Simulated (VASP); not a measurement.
# VHg3 (Pm-3m) in VASP: single point with PBE

Aim: the single point of VHg3 with PBE.

All numbers are computed with VASP 6.6.1; they aren't measurements. Logs are shortened: lines on timing, memory, paths and dates and some standing lists are left out, and cuts for length are marked.

**1. The cell of the first run**

It takes space group Pm-3m (No. 221, cubic). Conventional cell: a = 4.571 Å, b = 4.571 Å, c = 4.571 Å, α = 90.00°, β = 90.00°, γ = 90.00°. Within 4.3 Å of V (site symmetry m-3m) lie 12 Hg at 3.23 Å. Within 4.3 Å of Hg (site symmetry 4/mmm) lie 4 V at 3.23 Å and 8 Hg at 3.23 Å.

**2. Single point, PBE**

Contents of INCAR:

```
SYSTEM = VHg3
ALGO = Normal
EDIFF = 1E-6
ENCUT = 500
GGA = PE
GGA_COMPAT = .False.
ISIF = 2
ISMEAR = -1
LASPH = .True.
LCHARG = .False.
LREAL = .False.
LWAVE = .False.
NBANDS = 32
NELM = 120
PREC = Accurate
SIGMA = 0.1
```

Contents of KPOINTS:

```
k-points
0
Gamma
  4 4 4
  0 0 0
```

Contents of POSCAR:

```
VHg3
1.0
    4.5706890000      0.0000000000      0.0000000000
    0.0000000000      4.5706890000      0.0000000000
    0.0000000000      0.0000000000      4.5706890000
V Hg
1 3
Direct
    0.0000000000      0.0000000000      0.0000000000
    0.0000000000      0.5000000000      0.5000000000
    0.5000000000      0.0000000000      0.5000000000
    0.5000000000      0.5000000000      0.0000000000
```

Potentials or basis: VASP PAW PBE potentials, release 64 (V_sv, Hg).

Run with:

```console
> cat potpaw_PBE.64/V_sv/POTCAR potpaw_PBE.64/Hg/POTCAR > POTCAR
> mpirun -np 1 vasp_std > vasp.out
```

OUTCAR:

```text
SYSTEM = VHg3
   EDIFF = 1E-6
   ENCUT = 500
   GGA = PE
   ISIF = 2
   ISMEAR = -1
   LASPH = .True.
   LREAL = .False.
   NELM = 120
   PREC = Accurate

 ion  position               nearest neighbor table
   1  0.000  0.000  0.000-   2 3.23   3 3.23   4 3.23   2 3.23   3 3.23   2 3.23   4 3.23   2 3.23
                             3 3.23   4 3.23   3 3.23   4 3.23
   2  0.000  0.500  0.500-   1 3.23   3 3.23   4 3.23   1 3.23   4 3.23   1 3.23   3 3.23   1 3.23
                             3 3.23   4 3.23   4 3.23   3 3.23
   3  0.500  0.000  0.500-   1 3.23   2 3.23   4 3.23   1 3.23   4 3.23   2 3.23   4 3.23   4 3.23
                             1 3.23   2 3.23   1 3.23   2 3.23
   4  0.500  0.500  0.000-   1 3.23   2 3.23   3 3.23   2 3.23   3 3.23   1 3.23   3 3.23   3 3.23
                             1 3.23   2 3.23   2 3.23   1 3.23

  LATTYP: Found a simple cubic cell.
 ALAT       =     4.5706890000

  Lattice vectors:

 A1 = (   4.5706890000,   0.0000000000,   0.0000000000)
 A2 = (   0.0000000000,   4.5706890000,   0.0000000000)
 A3 = (   0.0000000000,   0.0000000000,   4.5706890000)

Analysis of symmetry for initial positions (statically):
=====================================================================
 Subroutine PRICEL returns:
 Original cell was already a primitive cell.

 Routine SETGRP: Setting up the symmetry group for a
 simple cubic supercell.

 Subroutine GETGRP returns: Found 48 space group operations
 (whereof 48 operations were pure point group operations)
 out of a pool of 48 trial point group operations.

The static configuration has the point symmetry O_h .

Analysis of symmetry for dynamics (positions and initial velocities):
=====================================================================
 Subroutine PRICEL returns:
 Original cell was already a primitive cell.

 Routine SETGRP: Setting up the symmetry group for a
 simple cubic supercell.

 Subroutine GETGRP returns: Found 48 space group operations
 (whereof 48 operations were pure point group operations)
 out of a pool of 48 trial point group operations.

The dynamic configuration has the point symmetry O_h .

 Subroutine INISYM returns: Found 48 space group operations
 (whereof 48 operations are pure point group operations),
 and found     1 'primitive' translations

----------------------------------------------------------------------------------------

                                     Primitive cell

  volume of cell :      95.4872

  direct lattice vectors                    reciprocal lattice vectors
     4.570689000  0.000000000  0.000000000     0.218785395  0.000000000  0.000000000
     0.000000000  4.570689000  0.000000000     0.000000000  0.218785395  0.000000000
     0.000000000  0.000000000  4.570689000     0.000000000  0.000000000  0.218785395

  length of vectors
     4.570689000  4.570689000  4.570689000     0.218785395  0.218785395  0.218785395

  position of ions in fractional coordinates (direct lattice)
     0.000000000  0.000000000  0.000000000
     0.000000000  0.500000000  0.500000000
     0.500000000  0.000000000  0.500000000
     0.500000000  0.500000000  0.000000000

  ion indices of the primitive-cell ions
   primitive index   ion index
                 1           1
                 2           2
                 3           3
                 4           4

----------------------------------------------------------------------------------------

 KPOINTS: k-points

Automatic generation of k-mesh.
 Grid dimensions read from file:
 generate k-points for:    4    4    4

 Generating k-lattice:

  Cartesian coordinates                     Fractional coordinates (reciprocal lattice)
     0.054696349  0.000000000  0.000000000     0.250000000  0.000000000  0.000000000
     0.000000000  0.054696349  0.000000000     0.000000000  0.250000000  0.000000000
     0.000000000  0.000000000  0.054696349     0.000000000  0.000000000  0.250000000

  Length of vectors
     0.054696349  0.054696349  0.054696349

  Shift w.r.t. Gamma in fractional coordinates (k-lattice)
     0.000000000  0.000000000  0.000000000

 Subroutine IBZKPT returns following result:
 ===========================================

 Found     10 irreducible k-points:

 Following reciprocal coordinates:
            Coordinates               Weight
  0.000000  0.000000  0.000000      1.000000
  0.250000  0.000000  0.000000      6.000000
  0.500000  0.000000  0.000000      3.000000
  0.250000  0.250000  0.000000     12.000000
  0.500000  0.250000  0.000000     12.000000
  0.500000  0.500000  0.000000      3.000000
  0.250000  0.250000  0.250000      8.000000
  0.500000  0.250000  0.250000     12.000000
  0.500000  0.500000  0.250000      6.000000
  0.500000  0.500000  0.500000      1.000000
   k-points           NKPTS =     10   k-points in BZ     NKDIM =     10   number of bands    NBANDS=     32
   number of dos      NEDOS =    301   number of ions     NIONS =      4
   total plane-waves  NPLWV =  46656
   dimension x,y,z NGX =    36 NGY =   36 NGZ =   36
   dimension x,y,z NGXF=    72 NGYF=   72 NGZF=   72
   ions per type =               1   3
   NGX,Y,Z   is equivalent  to a cutoff of  13.09, 13.09, 13.09 a.u.
   NGXF,Y,Z  is equivalent  to a cutoff of  26.19, 26.19, 26.19 a.u.
 SYSTEM =  VHg3
   PREC   = accura    normal or accurate (medium, high low for compatibility)
   ISTART =      0    job   : 0-new  1-cont  2-samecut
   ICHARG =      2    charge: 1-file 2-atom 10-const
   ISPIN  =      1    spin polarized calculation?
   LNONCOLLINEAR =      F non collinear calculations
   LSORBIT =      F    spin-orbit coupling
   LASPH  =      T    aspherical Exc in radial PAW
   ENCUT  =  500.0 eV  36.75 Ry    6.06 a.u.   8.33  8.33  8.33*2*pi/ulx,y,z
   NELM   =    120;   NELMIN=  2; NELMDL= -5     # of ELM steps
   EDIFF  = 0.1E-05   stopping-criterion for ELM
   LREAL  =      F    real-space projection
   EDIFFG = 0.1E-04   stopping-criterion for IOM
   NSW    =      0    number of steps for IOM
   IBRION =     -1    ionic relax: 0-MD 1-quasi-New 2-CG
   NFREE  =      0    steps in history (QN), initial steepest desc. (CG)
   ISIF   =      2    stress and relaxation
   ISYM   =      2    0-nonsym 1-usesym 2-fastsym
   POTIM  = 0.5000    time-step for ionic-motion
   TEBEG  =    0.0;   TEEND  =   0.0 temperature during run
   PSTRESS=    0.0 pullay stress
   NELECT =      49.0000    total number of electrons
   NUPDOWN=      -1.0000    fix difference up-down
   EMIN   =  10.00;   EMAX   =-10.00  energy-range for DOS
   EFERMI =   0.00;   METHOD = LEGACY
   ISMEAR =    -1;   SIGMA  =   0.10  broadening in eV -4-tet -1-fermi 0-gaus
   EFERMI_NEDOS =   21; number of points for ismear=-14 and -15
   IALGO  =     38    algorithm
   IMIX   =      4    mixing-type and parameters
     AMIX     =   0.40;   BMIX     =  1.00
     AMIX_MAG =   1.60;   BMIX_MAG =  1.00
  volume/ion in A,a.u.               =      23.87       161.09
  Fermi-wavevector in a.u.,A,eV,Ry     =   1.310665  2.476799 23.372686  1.717844
  Thomas-Fermi vector in A             =   2.441180
   LORBIT       =      0    0 simple, 1 ext, 2 COOP (PROOUT), +10 PAW based schemes
   GGA     = PE    functional components
   LHFCALC =     F    Hartree Fock is set to
   AEXX    =    0.0000 exact exchange contribution
   IVDW    =     0    specifies the selected vdW correction
   LEPSILON=     F    determine dielectric tensor
   LRPA    =     F    only Hartree local field effects (RPA)
 non-spin polarized calculation
  energy-cutoff  :      500.00
  volume of cell :       95.49
 maximum number of plane-waves:      2469
 NGX is ok and might be reduce to    36

 number of electron      49.0000013 magnetization

 Free energy of the ion-electron system (eV)
  ---------------------------------------------------
  ext. energy  EPLUGINS =         0.00000000
  ---------------------------------------------------
  free energy    TOTEN  =        -7.27009885 eV

  energy without entropy =       -7.11955503  energy(sigma->0) =       -7.19482694

 E-fermi :   3.2455     XC(G=0): -10.6346

 val. band max:        3.0646615194   @ k =   0.5000   0.5000   0.0000
 cond. band min:       3.3179328257   @ k =   0.5000   0.2500   0.0000
 fundamental gap:      0.2532713063
 Fermi energy:         3.2454696161

 k-point     1 :       0.0000    0.0000    0.0000
  band No.  band energies     occupation
      1     -61.3059      2.00000
      2     -35.1514      2.00000
      3     -35.1514      2.00000
      4     -35.1514      2.00000
      5      -5.2714      2.00000
      6      -4.5284      2.00000
[... 24 lines left out ...]
     31       7.4042      0.00000
     32      10.1764      0.00000

 k-point     2 :       0.2500    0.0000    0.0000
  band No.  band energies     occupation
      1     -61.3058      2.00000
      2     -35.1519      2.00000
      3     -35.1514      2.00000
      4     -35.1514      2.00000
      5      -4.8352      2.00000
      6      -4.3614      2.00000
[... 24 lines left out ...]
     31       9.0941      0.00000
     32       9.0941      0.00000

 k-point     3 :       0.5000    0.0000    0.0000
  band No.  band energies     occupation
      1     -61.3058      2.00000
      2     -35.1524      2.00000
      3     -35.1514      2.00000
      4     -35.1514      2.00000
      5      -4.3402      2.00000
      6      -4.2873      2.00000
[... 24 lines left out ...]
     31       6.7736      0.00000
     32       6.7736      0.00000

 k-point     4 :       0.2500    0.2500    0.0000
  band No.  band energies     occupation
      1     -61.3058      2.00000
      2     -35.1519      2.00000
      3     -35.1518      2.00000
      4     -35.1514      2.00000
      5      -4.5469      2.00000
      6      -4.2577      2.00000
[... 164 lines left out ...]
     31       7.3937      0.00000
     32       8.6876      0.00000

 k-point     9 :       0.5000    0.5000    0.2500
  band No.  band energies     occupation
      1     -61.3058      2.00000
      2     -35.1522      2.00000
      3     -35.1522      2.00000
      4     -35.1517      2.00000
      5      -4.3154      2.00000
      6      -4.3154      2.00000
[... 24 lines left out ...]
     31       5.4207      0.00000
     32       7.0621      0.00000

 k-point    10 :       0.5000    0.5000    0.5000
  band No.  band energies     occupation
      1     -61.3058      2.00000
      2     -35.1521      2.00000
      3     -35.1521      2.00000
      4     -35.1521      2.00000
      5      -4.4783      2.00000
      6      -4.4783      2.00000
[... 24 lines left out ...]
     31       4.4370      0.00001
     32       5.6392      0.00000

------------------------ aborting loop because EDIFF is reached ----------------------------------------

  FORCE on cell =-STRESS in cart. coord.  units (eV):
  Direction    XX          YY          ZZ          XY          YZ          ZX
  --------------------------------------------------------------------------------------
  -------------------------------------------------------------------------------------
  Total       -5.5835081     -5.5835081     -5.5835081     -0.0000000      0.0000000      0.0000000
  in kB      -93.6855730    -93.6855730    -93.6855730     -0.0000000      0.0000000      0.0000000
  external PRESSURE =     -93.6855730 kB  Pullay stress =       0.0000000 kB

 VOLUME and BASIS-vectors are now :
 -----------------------------------------------------------------------------
  energy-cutoff  :      500.00
  volume of cell :       95.49
      direct lattice vectors                 reciprocal lattice vectors
     4.570689000  0.000000000  0.000000000     0.218785395  0.000000000  0.000000000
     0.000000000  4.570689000  0.000000000     0.000000000  0.218785395  0.000000000
     0.000000000  0.000000000  4.570689000     0.000000000  0.000000000  0.218785395

 POSITION                                       TOTAL-FORCE (eV/Angst)
 -----------------------------------------------------------------------------------
      0.00000      0.00000      0.00000         0.000000      0.000000      0.000000
      0.00000      2.28534      2.28534         0.000000      0.000000      0.000000
      2.28534      0.00000      2.28534         0.000000      0.000000      0.000000
      2.28534      2.28534      0.00000         0.000000      0.000000      0.000000
 -----------------------------------------------------------------------------------
    total drift:                                0.000000      0.000000      0.000000

  FREE ENERGIE OF THE ION-ELECTRON SYSTEM (eV)
  ---------------------------------------------------
  free  energy   TOTEN  =        -7.2700988502 eV

  energy  without entropy=       -7.1195550292  energy(sigma->0) =       -7.19482694
```

Run time: 29 s. Hardware: 1 thread of Intel Xeon 8481C, shared host; peak memory 0.21 GiB.

What came out:

```yaml
Free_energy: -7.2701 eV
Pressure: -9.4 GPa
Band_gap_on_the_k_mesh: zero (an odd number of electrons rules out a gap without spin polarisation)
```

Levels at points of the mesh, in eV from the Fermi level:
| k point | band 22 | band 23 | band 24 | band 25 | band 26 | band 27 |
| --- | --- | --- | --- | --- | --- | --- |
| (0.00, 0.00, 0.00) | -0.98 | 0.11 | 0.11 | 0.11 | 0.43 | 0.43 |
| (0.50, 0.00, 0.00) | -0.44 | -0.44 | -0.28 | 0.23 | 0.28 | 0.39 |
| (0.50, 0.50, 0.00) | -3.68 | -2.38 | -0.18 | -0.18 | 0.33 | 0.66 |
| (0.50, 0.50, 0.50) | -2.58 | -1.62 | -1.20 | -1.20 | -1.20 | 0.48 |

Caveat: the cell stands under tension; spin-orbit coupling is left out, which moves the levels of the heavy elements.

The gap in the log of VASP goes by the Fermi energy; the results here count the filled bands.